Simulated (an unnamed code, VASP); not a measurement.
HfIn4SiO6 in VASP and in the unnamed code

File POSCAR:

```
HfIn4SiO6
1.0
    5.2774300000      0.0000000000      0.0000000000
   -2.6387200000      4.5703900000      0.0000000000
    0.0000000000      0.0000000000     10.5590500000
Hf In Si O
1 4 1 6
Direct
    0.6666700000      0.3333300000      0.0000000000
    0.0000000000      0.0000000000      0.3044600000
    0.0000000000      0.0000000000      0.6955400000
    0.3333300000      0.6666700000      0.7891900000
    0.3333300000      0.6666700000      0.2108100000
    0.0000000000      0.0000000000      0.0000000000
    0.9730000000      0.7049600000      0.8997200000
    0.2950400000      0.0270000000      0.1002800000
    0.2950400000      0.2680400000      0.8997200000
    0.7319600000      0.7049600000      0.1002800000
    0.7319600000      0.0270000000      0.8997200000
    0.9730000000      0.2680400000      0.1002800000
```

Contents of INCAR.step1:

```
  PREC = Accurate
  ENCUT = 520
  EDIFF = 1E-5
  ISMEAR = -1
  SIGMA = 0.05
  LREAL = False
  LASPH = True
  NELM = 60
  ALGO = Normal
  ISIF = 2
  LWAVE = True
  LCHARG = False
  NBANDS = 63
  GGA = PE
  KPAR = 2
```

The input INCAR.step2:

```
  PREC = Accurate
  ENCUT = 520
  EDIFF = 1E-7
  ISMEAR = -1
  SIGMA = 0.05
  LREAL = False
  LASPH = True
  NELM = 60
  ALGO = Normal
  ISIF = 2
  LWAVE = False
  LCHARG = False
  GGA = PE
  LHFCALC = True
  HFSCREEN = 0.2079
  PRECFOCK = Fast
  NBANDS = 63
  ISTART = 1
  KPAR = 2
```

The input KPOINTS:

```
regular mesh
0
Gamma
  3 3 1
```

File input.yaml:

```yaml
crystal:
  lattice:
    - [5.27743, 0.0, 0.0]
    - [-2.63872, 4.57039, 0.0]
    - [0.0, 0.0, 10.55905]
  atoms:
    - { symbol: Hf, position: [0.66667, 0.33333, 0.0] }
    - { symbol: In, position: [0.0, 0.0, 0.30446] }
    - { symbol: In, position: [0.0, 0.0, 0.69554] }
    - { symbol: In, position: [0.33333, 0.66667, 0.78919] }
    - { symbol: In, position: [0.33333, 0.66667, 0.21081] }
    - { symbol: Si, position: [0.0, 0.0, 0.0] }
    - { symbol: O, position: [0.973, 0.70496, 0.89972] }
    - { symbol: O, position: [0.29504, 0.027, 0.10028] }
    - { symbol: O, position: [0.29504, 0.26804, 0.89972] }
    - { symbol: O, position: [0.73196, 0.70496, 0.10028] }
    - { symbol: O, position: [0.73196, 0.027, 0.89972] }
    - { symbol: O, position: [0.973, 0.26804, 0.10028] }
hamiltonian:
  xc: hse06
  pseudopotentials: { kind: paw }
kpoints:
  mp_grid: { grid: [3, 3, 1] }
scf:
  occupations: { method: fermi_dirac, width: 0.05 }
output:
  forces: true
  stress: true
  eigenvalues: true
  write_density: true
  write_potential: true
  elf: true
  volumetric_format: npy
```

Alike in both runs: task single point; functional HSE06; k mesh 3 × 3 × 1; occupations fermi-dirac, width 0.05 eV; no spin polarisation.

|  | VASP | unnamed code |
| --- | --- | --- |
| version | VASP 6.6.1 | unnamed code |
| potentials or method | VASP PAW PBE potentials, release 64 (Hf_pv, In_d, Si, O) | unnamed-code PAW |
| plane-wave cutoff (eV) | 520 | 420 |
| valence electrons in the cell | 102 | 118 |

|  | VASP | unnamed code | unnamed code less VASP |
| --- | --- | --- | --- |
| gap on the k mesh at the Fermi level (eV) | 0.22 | 0.23 | +0.010 |
| least direct gap on the mesh (eV) | 2.07 | 2.10 | +0.025 |
| pressure (GPa) | -3.3 | -2.8 | +0.52 |
| traceless stress, the component that is largest in VASP (GPa) | 0.58 | 0.41 | -0.172 |
| rms of the force components (eV/Å) | 0.151 | 0.133 | -0.0178 |

Atom by atom the forces differ by 0.084 eV/Å (rms over components). With one functional, cell and mesh, what is left measures potentials, basis and numerics. VASP's potentials hold 102 valence electrons a cell and the unnamed code's 118, so a difference there can come from the potentials and not from the codes.

The k mesh is coarse, so the values compare programs but aren't converged. Neither program's run includes spin-orbit coupling. Noted on the unnamed code's run: odd divisions of the mesh miss points on the zone boundary, where band edges often lie, so the gap on the mesh can be too wide.

Cost of the runs:

- unnamed code: 25 s of wall time on 8 threads of an Arm Neoverse V1, started by `dft run input.yaml --threads 8 --pin off --max-ram 20480MiB --backend cpu --events-out ev --progress --plain --runs-dir out`.

Each time is that of a single run on a shared host, so it is rough. A time includes anything else that the run computed. The unnamed code was a development build. These times show the scale of the cost.
